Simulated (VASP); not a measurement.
Write the native input for VASP 6.6.1 that does the following.

* Task: single point
* Functional: PBEsol
* Potentials or basis: VASP PAW PBE potentials, release 64 (Mo_sv, S)
* Cutoff: 500 eV
* k mesh: 1 × 1 × 1, shifted
* Occupations: gaussian, width 0.01 eV
* Spin: no spin polarisation
* Dipole correction: no
* Further INCAR settings: LREAL = Auto; ALGO = Normal; EDIFF = 1e-06; NBANDS = 267

The structure of MoS2 lies in POSCAR:

```
MoS2
1.0
    9.3669867963      0.0000000847      0.0000000000
   -4.6834934715      8.1120484801      0.0000000000
    0.0000000000      0.0000000000     12.0827026882
Mo S
18 36
Direct
    0.2222222222      0.1111111111      0.2500000000
    0.1111111111      0.2222222222      0.7500000000
    0.2222222222      0.4444444444      0.2500000000
    0.1111111111      0.5555555556      0.7500000000
    0.2222222222      0.7777777778      0.2500000000
    0.1111111111      0.8888888889      0.7500000000
    0.5555555556      0.1111111111      0.2500000000
    0.4444444444      0.2222222222      0.7500000000
    0.5555555556      0.4444444444      0.2500000000
    0.4444444444      0.5555555556      0.7500000000
    0.5555555556      0.7777777778      0.2500000000
    0.4444444444      0.8888888889      0.7500000000
    0.8888888889      0.1111111111      0.2500000000
    0.7777777778      0.2222222222      0.7500000000
    0.8888888889      0.4444444444      0.2500000000
    0.7777777778      0.5555555556      0.7500000000
    0.8888888889      0.7777777778      0.2500000000
    0.7777777778      0.8888888889      0.7500000000
    0.2222222222      0.1111111111      0.6213714248
    0.1111111111      0.2222222222      0.3786285752
    0.2222222222      0.1111111111      0.8786285752
    0.1111111111      0.2222222222      0.1213714248
    0.2222222222      0.4444444444      0.6213714248
    0.1111111111      0.5555555556      0.3786285752
    0.2222222222      0.4444444444      0.8786285752
    0.1111111111      0.5555555556      0.1213714248
    0.2222222222      0.7777777778      0.6213714248
    0.1111111111      0.8888888889      0.3786285752
    0.2222222222      0.7777777778      0.8786285752
    0.1111111111      0.8888888889      0.1213714248
    0.5555555556      0.1111111111      0.6213714248
    0.4444444444      0.2222222222      0.3786285752
    0.5555555556      0.1111111111      0.8786285752
    0.4444444444      0.2222222222      0.1213714248
    0.5555555556      0.4444444444      0.6213714248
    0.4444444444      0.5555555556      0.3786285752
    0.5555555556      0.4444444444      0.8786285752
    0.4444444444      0.5555555556      0.1213714248
    0.5555555556      0.7777777778      0.6213714248
    0.4444444444      0.8888888889      0.3786285752
    0.5555555556      0.7777777778      0.8786285752
    0.4444444444      0.8888888889      0.1213714248
    0.8888888889      0.1111111111      0.6213714248
    0.7777777778      0.2222222222      0.3786285752
    0.8888888889      0.1111111111      0.8786285752
    0.7777777778      0.2222222222      0.1213714248
    0.8888888889      0.4444444444      0.6213714248
    0.7777777778      0.5555555556      0.3786285752
    0.8888888889      0.4444444444      0.8786285752
    0.7777777778      0.5555555556      0.1213714248
    0.8888888889      0.7777777778      0.6213714248
    0.7777777778      0.8888888889      0.3786285752
    0.8888888889      0.7777777778      0.8786285752
    0.7777777778      0.8888888889      0.1213714248
```

The input as run:

INCAR

```
ALGO     = Normal         # electronic algorithm
EDIFF    = 1E-6           # SCF threshold, eV
ENCUT    = 500            # plane-wave cutoff, eV
GGA      = PS             # functional
GGA_COMPAT= F            
ISIF     = 2              # what is computed and relaxed
ISMEAR   = 0              # smearing method
LASPH    = T              # aspherical terms in the spheres
LCHARG   = T              # write CHGCAR
LELF     = T              # ELF
LREAL    = Auto         
LVHAR    = T            
LWAVE    = F              # write WAVECAR
NBANDS   = 267            # bands
NELM     = 120            # most SCF steps
PREC     = Accurate       # precision mode
SIGMA    = 0.01           # smearing width, eV
```

KPOINTS

```
Automatic mesh
0
Gamma
  1 1 1
  0.25 0.25 0.25
```

Potentials or basis: VASP PAW PBE potentials, release 64 (Mo_sv, S).

Launch:

```bash
$ cat potpaw_PBE.64/Mo_sv/POTCAR potpaw_PBE.64/S/POTCAR > POTCAR
$ mpirun -np 1 vasp_std > vasp.out
```

Results of the run:

```yaml
Pressure: 2.9 GPa
Largest_force: 0.282 eV/Å
Band_gap_on_the_k_mesh: 1.67 eV
```

Caveat: the k points lie up to 0.77 Å⁻¹ apart; the PAW data sets were made with another functional, which shifts forces and pressure a little; a shifted mesh leaves out Γ, where band edges can lie; this functional lacks dispersion, which binds layers or chains, so the pressure and a relaxed spacing across them are unreliable.

It took 13 min on 1 thread of Intel(R) Xeon(R) Platinum 8375C CPU @ 2.90GHz (Ice Lake), with other jobs on the host, peak memory 0.88 GiB.
